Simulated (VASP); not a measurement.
A run of VASP 6.6.1 is set up as follows.

The input INCAR:

```
PREC = Accurate ; ENCUT = 500
EDIFF = 1E-6 ; ISMEAR = 0
SIGMA = 0.02 ; LREAL = False
LASPH = True ; NELM = 120
ALGO = Normal ; ISIF = 2
LWAVE = False ; LCHARG = False
GGA = PE ; NBANDS = 15
GGA_COMPAT = False
```

Contents of KPOINTS:

```
Automatic mesh
0
Gamma
  6 6 6
  0.5 0.5 0.5
```

POSCAR

```
CsCl
1.0
    4.2881330442      0.0000000000      0.0000000000
    0.0000000000      4.2881330442      0.0000000000
    0.0000000000      0.0000000000      4.2881330442
Cs Cl
1 1
Direct
    0.0000000000      0.0000000000      0.0000000000
    0.5000000000      0.5000000000      0.5000000000
```

Potentials or basis: VASP PAW PBE potentials, release 64 (Cs_sv, Cl).

Launch:

```console
$ cat potpaw_PBE.64/Cs_sv/POTCAR potpaw_PBE.64/Cl/POTCAR > POTCAR
$ mpirun -np 1 vasp_std > vasp.out
```

**Question.** Predict the band gap on the k mesh.

**Answer.** 5.23 eV, direct.

**Question.** Estimate the pressure.

**Answer.** -0.7 GPa.

Caveat: spin-orbit coupling is left out, which moves the levels of the heavy elements. A k mesh can miss the band edges.

The PBE single point behind this (2 atoms in its input) took 8.7 s of wall time on one MPI rank of Intel Xeon Platinum 8488C (Sapphire Rapids). The host was shared with other jobs.
